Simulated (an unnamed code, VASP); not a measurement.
**Zr2TiS4: VASP beside the unnamed code**

Contents of INCAR:

```
PREC = Accurate
ENCUT = 500
EDIFF = 1E-7
ISMEAR = 0
SIGMA = 0.15
LREAL = False
LASPH = True
NELM = 200
ALGO = Normal
ISIF = 3
LWAVE = False
LCHARG = False
ISPIN = 2
MAGMOM = 0 0 1 0 0 0 0
LORBIT = 11
LMAXMIX = 4
GGA = PE
IBRION = 2
NSW = 36
EDIFFG = -0.08
GGA_COMPAT = False
NELMIN = 4
```

KPOINTS

```
Automatic mesh
0
Gamma
  3 3 2
```

The input POSCAR:

```
Zr2TiS4
1.0
    5.2899444400      0.0000000000      0.0000000000
   -2.6449722200      4.5812262700      0.0000000000
    0.0000000000      0.0000000000      6.4143559000
Zr Ti S
2 1 4
Direct
    0.3333333300      0.6666666700      0.0000000000
    0.6666666700      0.3333333300      0.0000000000
    0.0000000000      0.0000000000      0.0000000000
    0.3333333300      0.6666666700      0.5000000000
    0.6666666700      0.3333333300      0.5000000000
    0.0000000000      0.0000000000      0.6692393400
    0.0000000000      0.0000000000      0.3307606600
```

Input for the unnamed code:

```yaml
crystal:
  lattice:
    - [5.28994444, 0.0, 0.0]
    - [-2.64497222, 4.58122627, 0.0]
    - [0.0, 0.0, 6.4143559]
  atoms:
    - { symbol: Zr, position: [0.33333333, 0.66666667, 0.0] }
    - { symbol: Zr, position: [0.66666667, 0.33333333, 0.0] }
    - { symbol: Ti, position: [0.0, 0.0, 0.0], spin: 1.0 }
    - { symbol: S, position: [0.33333333, 0.66666667, 0.5] }
    - { symbol: S, position: [0.66666667, 0.33333333, 0.5] }
    - { symbol: S, position: [0.0, 0.0, 0.66923934] }
    - { symbol: S, position: [0.0, 0.0, 0.33076066] }
basis:
  ecutwfc: 420
kpoints:
  mp_grid: { grid: [3, 3, 2] }
hamiltonian:
  xc: pbe
scf:
  occupations: { method: gaussian, width: 0.15 }
  lower_state_search: "off"
output:
  forces: true
  stress: true
  eigenvalues: true
  populations: true
magnetization:
  spin_polarized: true
relax:
  adjacent_minimum: "off"
  f_tol: 0.08
  max_steps: 16
  cell: { stress_tol: 0.8 }
```

Alike in both runs: task relaxation of cell and atoms; functional PBE; k mesh 3 × 3 × 2; occupations gaussian, width 0.15 eV; collinear spin.

|  | VASP | unnamed code |
| --- | --- | --- |
| version | VASP 6.6.1 | unnamed code |
| potentials or method | VASP PAW PBE potentials, release 64 (Zr_sv, Ti_sv, S) | scalar-relativistic, plane waves, PAW |
| plane-wave cutoff (eV) | 500 | 420 |
| valence electrons in the cell | 60 | 60 |

```csv
,VASP,unnamed code,unnamed code less VASP
"gap on the k mesh at the Fermi level, each at its own relaxed structure (eV)",none,none,-
net moment per atom (μB),0.00,0.00,0.000
relaxed volume (Å³/atom),21.93,22.13,+0.202
relaxed length of the cell vector where the two differ most in proportion (Å),5.310,5.339,+0.0283
```

A gap of «none» marks a metal or a gap that the smearing closes. The unnamed code's warnings: seeded moment not kept.

The k mesh is coarse, so the values compare programs but aren't converged.

How long it took:

|  | VASP | unnamed code |
| --- | --- | --- |
| wall time | not given | 40 s |
| run on | 1 core | 1 thread |
| processor | virtual AMD Turin | Intel Xeon at 2.7 GHz |
| launch command | `mpirun -np 1 vasp_std > vasp.out` | `dft run input.yaml --threads 1 --pin off --max-ram 2560MiB --backend cpu --events-out ev --progress --plain --runs-dir out` |

Each run was timed once on a shared host, so it is rough. The unnamed code's time covers its whole relaxation, of 6 steps. The unnamed code was a development build. These times show the scale of the cost.
